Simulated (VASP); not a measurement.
Input of a VASP 6.6.1 run:

POSCAR

```
Tl
1.0
   -1.7789952751      1.7789952751      1.7789952751
    1.7789952751     -1.7789952751      1.7789952751
    1.7789952751      1.7789952751     -1.7789952751
Tl
1
Direct
    0.0000000000      0.0000000000      0.0000000000
```

File INCAR.step1:

```
PREC = Accurate ; ENCUT = 520
ISMEAR = -1 ; SIGMA = 0.05
LREAL = F ; LASPH = T
NELM = 100 ; NBANDS = 12
GGA = PE ; ALGO = Normal
EDIFF = 1E-4 ; LWAVE = T
LCHARG = F
```

File INCAR.step2:

```
PREC = Accurate ; ENCUT = 520
EDIFF = 1E-7 ; ISMEAR = -1
SIGMA = 0.05 ; LREAL = F
LASPH = T ; NELM = 100
ALGO = Normal ; ISIF = 2
LWAVE = F ; LCHARG = T
METAGGA = R2SCAN ; LMIXTAU = T
LELF = T ; LVHAR = T
NBANDS = 12 ; ISTART = 1
```

KPOINTS

```
regular mesh
0
Gamma
  10 10 10
```

Potentials or basis: VASP PAW PBE potentials, release 64 (Tl_d).

Run with:

```bash
$ cat potpaw_PBE.64/Tl_d/POTCAR > POTCAR
$ cp INCAR.step1 INCAR
$ mpirun -np 1 vasp_std > vasp.out
$ cp INCAR.step2 INCAR
$ mpirun -np 1 vasp_std > vasp.out
```

Task: Predict the pressure.

Result: 20.1 GPa.

Task: What does it give for the band gap on the k mesh?

Result: Zero (an odd number of electrons rules out a gap without spin polarisation).

Caveat: the cell stands under pressure; the PAW data sets were made with another functional, which shifts forces and pressure a little; spin-orbit coupling is left out, which moves the levels of the heavy elements.

The r2SCAN single point behind this took 25 s (wall time) on one MPI rank of Intel Xeon 6975P-C (Granite Rapids). The host was shared with other jobs, which can slow a run.
